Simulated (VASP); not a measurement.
# TaTlF4 (P4/mmm) in VASP: single point with PBE

Aim: the single point of TaTlF4 with PBE.

All numbers are computed with VASP 6.6.1; they aren't measurements. Logs are shortened: lines on timing, memory, paths and dates and some standing lists are left out, and cuts for length are marked.

**1. The cell of the first run**

It takes space group P4/mmm (No. 123, tetragonal). Conventional cell: a = 3.475 Å, b = 3.475 Å, c = 4.762 Å, α = 90.00°, β = 90.00°, γ = 90.00°. Within 2.8 Å of Ta (site symmetry 4/mmm) lie 8 F at 2.09 Å and 2 Tl at 2.38 Å. Tl (site symmetry 4/mmm) has 8 F at 2.12 Å and 2 Ta at 2.38 Å within 2.8 Å. F (site symmetry 2mm) has 2 Ta at 2.09 Å and 2 Tl at 2.12 Å and 6 F at 2.33 to 2.46 Å within 2.8 Å.

**2. Single point, PBE**

The input, INCAR:

```
SYSTEM = TaTlF4
ALGO = Normal ; EDIFF = 1E-6
ENCUT = 600 ; GGA = PE
GGA_COMPAT = .FALSE. ; ISIF = 2
ISMEAR = 0 ; LASPH = .TRUE.
LCHARG = .TRUE. ; LELF = .TRUE.
LREAL = .FALSE. ; LVHAR = .TRUE.
LWAVE = .FALSE. ; NBANDS = 35
NELM = 120 ; PREC = Accurate
SIGMA = 0.1
```

The input, KPOINTS:

```
k-points
0
G
  6 6 4
  0 0 0
```

The input, POSCAR:

```
TaTlF4
1.0
    3.4748489100      0.0000000000      0.0000000000
    0.0000000000      3.4748489100      0.0000000000
    0.0000000000      0.0000000000      4.7623642200
Ta Tl F
1 1 4
Direct
    0.5000000000      0.5000000000      0.0000000000
    0.5000000000      0.5000000000      0.5000000000
    0.5000000000      0.0000000000      0.2449151200
    0.0000000000      0.5000000000      0.7550848800
    0.5000000000      0.0000000000      0.7550848800
    0.0000000000      0.5000000000      0.2449151200
```

Potentials or basis: VASP PAW PBE potentials, release 64 (Ta_pv, Tl_d, F).

On the command line:

```bash
> cat potpaw_PBE.64/Ta_pv/POTCAR potpaw_PBE.64/Tl_d/POTCAR potpaw_PBE.64/F/POTCAR > POTCAR
> mpirun -np 1 vasp_std > vasp.out
```

OUTCAR:

```text
SYSTEM = TaTlF4
   EDIFF = 1E-6
   ENCUT = 600
   GGA = PE
   ISIF = 2
   ISMEAR = 0
   LASPH = .TRUE.
   LREAL = .FALSE.
   NELM = 120
   PREC = Accurate

 ion  position               nearest neighbor table
   1  0.500  0.500  0.000-   3 2.09   4 2.09   5 2.09   6 2.09   3 2.09   5 2.09   4 2.09   6 2.09
                             2 2.38   2 2.38
   2  0.500  0.500  0.500-   3 2.12   4 2.12   5 2.12   6 2.12   3 2.12   5 2.12   4 2.12   6 2.12
                             1 2.38   1 2.38
   3  0.500  0.000  0.245-   1 2.09   1 2.09   2 2.12   2 2.12
   4  0.000  0.500  0.755-   1 2.09   1 2.09   2 2.12   2 2.12
   5  0.500  0.000  0.755-   1 2.09   1 2.09   2 2.12   2 2.12
   6  0.000  0.500  0.245-   1 2.09   1 2.09   2 2.12   2 2.12

  LATTYP: Found a simple tetragonal cell.
 ALAT       =     3.4748489100
 C/A-ratio  =     1.3705241129

  Lattice vectors:

 A1 = (   3.4748489100,   0.0000000000,   0.0000000000)
 A2 = (   0.0000000000,   3.4748489100,   0.0000000000)
 A3 = (   0.0000000000,   0.0000000000,   4.7623642200)

Analysis of symmetry for initial positions (statically):
=====================================================================
 Subroutine PRICEL returns:
 Original cell was already a primitive cell.

 Routine SETGRP: Setting up the symmetry group for a
 simple tetragonal supercell.

 Subroutine GETGRP returns: Found 16 space group operations
 (whereof 16 operations were pure point group operations)
 out of a pool of 16 trial point group operations.

The static configuration has the point symmetry D_4h.

Analysis of symmetry for dynamics (positions and initial velocities):
=====================================================================
 Subroutine PRICEL returns:
 Original cell was already a primitive cell.

 Routine SETGRP: Setting up the symmetry group for a
 simple tetragonal supercell.

 Subroutine GETGRP returns: Found 16 space group operations
 (whereof 16 operations were pure point group operations)
 out of a pool of 16 trial point group operations.

The dynamic configuration has the point symmetry D_4h.

 Subroutine INISYM returns: Found 16 space group operations
 (whereof 16 operations are pure point group operations),
 and found     1 'primitive' translations

[... 103 lines left out ...]
   LREAL  =      F    real-space projection
   EDIFFG = 0.1E-04   stopping-criterion for IOM
   NSW    =      0    number of steps for IOM
   IBRION =     -1    ionic relax: 0-MD 1-quasi-New 2-CG
   NFREE  =      0    steps in history (QN), initial steepest desc. (CG)
   ISIF   =      2    stress and relaxation
   ISYM   =      2    0-nonsym 1-usesym 2-fastsym
   POTIM  = 0.5000    time-step for ionic-motion
   TEBEG  =    0.0;   TEEND  =   0.0 temperature during run
   PSTRESS=    0.0 pullay stress
   NELECT =      52.0000    total number of electrons
   NUPDOWN=      -1.0000    fix difference up-down
   EMIN   =  10.00;   EMAX   =-10.00  energy-range for DOS
   EFERMI =   0.00;   METHOD = LEGACY
   ISMEAR =     0;   SIGMA  =   0.10  broadening in eV -4-tet -1-fermi 0-gaus
   EFERMI_NEDOS =   21; number of points for ismear=-14 and -15
   IALGO  =     38    algorithm
   IMIX   =      4    mixing-type and parameters
     AMIX     =   0.40;   BMIX     =  1.00
     AMIX_MAG =   1.60;   BMIX_MAG =  1.00
  volume/ion in A,a.u.               =       9.58        64.68
  Fermi-wavevector in a.u.,A,eV,Ry     =   1.583110  2.991644 34.099434  2.506238
  Thomas-Fermi vector in A             =   2.682931
   LORBIT       =      0    0 simple, 1 ext, 2 COOP (PROOUT), +10 PAW based schemes
   GGA     = PE    functional components
   LHFCALC =     F    Hartree Fock is set to
   AEXX    =    0.0000 exact exchange contribution
   IVDW    =     0    specifies the selected vdW correction
   LEPSILON=     F    determine dielectric tensor
   LRPA    =     F    only Hartree local field effects (RPA)
 non-spin polarized calculation
 Gauss-broadening in eV      SIGMA  =   0.10
  energy-cutoff  :      600.00
  volume of cell :       57.50
 maximum number of plane-waves:      1942
 NGX is ok and might be reduce to    28

 number of electron      51.9999994 magnetization

 Free energy of the ion-electron system (eV)
  ---------------------------------------------------
  ext. energy  EPLUGINS =         0.00000000
  ---------------------------------------------------
  free energy    TOTEN  =       -21.03082290 eV

  energy without entropy =      -21.00316512  energy(sigma->0) =      -21.01699401

 E-fermi :  10.9046     XC(G=0): -12.5134

 val. band max:       10.8909964270   @ k =   0.1667   0.1667   0.5000
 cond. band min:      10.9062226889   @ k =   0.3333   0.1667   0.2500
 fundamental gap:      0.0152262620
 Fermi energy:        10.9046467673

 k-point     1 :       0.0000    0.0000    0.0000
  band No.  band energies     occupation
      1     -26.4677      2.00000
      2     -25.6170      2.00000
      3     -25.6170      2.00000
      4     -19.1142      2.00000
      5     -17.8676      2.00000
      6     -17.3529      2.00000
[... 901 lines left out ...]
     34      19.9484      0.00000
     35      23.5273      0.00000

 [... further k-points ...]

------------------------ aborting loop because EDIFF is reached ----------------------------------------

  FORCE on cell =-STRESS in cart. coord.  units (eV):
  Direction    XX          YY          ZZ          XY          YZ          ZX
  --------------------------------------------------------------------------------------
  -------------------------------------------------------------------------------------
  Total       40.1574800     40.1574800     65.1664272      0.0000000     -0.0000000     -0.0000000
  in kB     1118.8775915   1118.8775915   1815.6830339      0.0000000     -0.0000000     -0.0000000
  external PRESSURE =    1351.1460723 kB  Pullay stress =       0.0000000 kB

 VOLUME and BASIS-vectors are now :
 -----------------------------------------------------------------------------
  energy-cutoff  :      600.00
  volume of cell :       57.50
      direct lattice vectors                 reciprocal lattice vectors
     3.474848910  0.000000000  0.000000000     0.287782297  0.000000000  0.000000000
     0.000000000  3.474848910  0.000000000     0.000000000  0.287782297  0.000000000
     0.000000000  0.000000000  4.762364220     0.000000000  0.000000000  0.209979740

 POSITION                                       TOTAL-FORCE (eV/Angst)
 -----------------------------------------------------------------------------------
      1.73742      1.73742      0.00000        -0.000000      0.000000     -0.000000
      1.73742      1.73742      2.38118        -0.000000      0.000000     -0.000000
      1.73742      0.00000      1.16638        -0.000000      0.000000     -3.898712
      0.00000      1.73742      3.59599        -0.000000     -0.000000      3.898712
      1.73742      0.00000      3.59599         0.000000      0.000000      3.898712
      0.00000      1.73742      1.16638        -0.000000     -0.000000     -3.898712
 -----------------------------------------------------------------------------------
    total drift:                                0.000000      0.000000      0.000000

  FREE ENERGIE OF THE ION-ELECTRON SYSTEM (eV)
  ---------------------------------------------------
  free  energy   TOTEN  =       -21.0308229009 eV

  energy  without entropy=      -21.0031651249  energy(sigma->0) =      -21.01699401
```

stdout:

```text
POSCAR found type information on POSCAR TaTlF
 POSCAR found :  3 types and       6 ions
 scaLAPACK will be used
 LDA part: xc-table for (Slater+PW92), standard interpolation
 POSCAR, INCAR and KPOINTS ok, starting setup
 FFT: planning ... GRIDC
 FFT: planning ... GRID_SOFT
 FFT: planning ... GRID
 WAVECAR not read
 entering main loop
```

Wall time 73 s (1 thread of Intel Xeon (Emerald Rapids), shared host); peak memory 0.22 GiB.

What came out:

- Free energy: -21.0308 eV
- Pressure: 135.1 GPa
- Largest force: 3.899 eV/Å
- Band gap on the k mesh: zero (bands 26 and 27 overlap by 0.49 eV)

Forces on the atoms (eV/Å):
```
Ta   0.000  0.000  0.000
Tl   0.000  0.000  0.000
F    0.000  0.000 -3.899
F    0.000  0.000  3.899
F    0.000  0.000  3.899
F    0.000  0.000 -3.899
```

Stress tensor (GPa, compression positive):
```
111.89   0.00   0.00
  0.00 111.89   0.00
  0.00   0.00 181.57
```

Levels at points of the mesh, in eV from the Fermi level:
| k point | band 22 | band 23 | band 24 | band 25 | band 26 | band 27 | band 28 | band 29 | band 30 | band 31 |
| --- | --- | --- | --- | --- | --- | --- | --- | --- | --- | --- |
| (0.00, 0.00, 0.00) | -8.10 | -8.10 | -8.09 | -3.81 | -0.17 | 0.43 | 3.40 | 3.62 | 3.62 | 5.44 |
| (0.50, 0.00, 0.00) | -8.70 | -8.31 | -7.90 | -3.20 | 0.20 | 2.25 | 2.40 | 3.25 | 3.40 | 4.44 |
| (0.50, 0.50, 0.00) | -8.13 | -7.82 | -7.43 | -2.77 | -0.46 | 1.85 | 1.85 | 3.34 | 4.89 | 5.51 |
| (0.00, 0.00, 0.50) | -7.63 | -7.63 | -7.42 | -3.11 | -1.50 | -0.25 | 2.09 | 3.26 | 3.26 | 3.57 |
| (0.50, 0.00, 0.50) | -8.67 | -7.76 | -7.76 | -2.32 | -0.64 | 0.27 | 1.13 | 3.20 | 3.30 | 4.10 |
| (0.50, 0.50, 0.50) | -7.77 | -7.66 | -7.60 | -1.65 | -0.29 | -0.21 | 0.38 | 0.38 | 3.19 | 6.63 |

Caveat: the stress differs along the axes, from 112 to 182 GPa; spin-orbit coupling is left out, which moves the levels of the heavy elements; forces of over 1 eV/Å act on the atoms, so gaps and moduli don't describe the material at rest.
